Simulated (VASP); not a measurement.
ZnSe, 32 atoms in the cell. The typed cell holds 32 atoms: a = 9.757 Å, b = 9.757 Å, c = 9.757 Å, α = 109.47°, β = 109.47°, γ = 109.47°. 

- Program: VASP 6.6.1
- Task: single point
- Functional: PBEsol
- Potentials or basis: VASP PAW PBE potentials, release 64 (Zn, Se)
- Cutoff: 520 eV
- k mesh: 2 × 2 × 2, shifted
- Occupations: gaussian, width 0.02 eV
- Spin: no spin polarisation
- Dipole correction: no
- Further INCAR settings: LREAL = Auto; ALGO = Normal; EDIFF = 1e-07; NBANDS = 166

Potentials or basis: VASP PAW PBE potentials, release 64 (Zn, Se).

Command:

```sh
$ cat potpaw_PBE.64/Zn/POTCAR potpaw_PBE.64/Se/POTCAR > POTCAR
$ mpirun -np 4 vasp_std > vasp.out
```

Hardware: 4 MPI ranks on Oxide Virtual Turin-like Processor, with other jobs on the host.

Q: Estimate the wall time of this run.

A: It took 11 min on 4 MPI ranks on Oxide Virtual Turin-like Processor (shared host), peak memory 0.64 GiB a rank. Counts: scf iterations 18, k points 4.
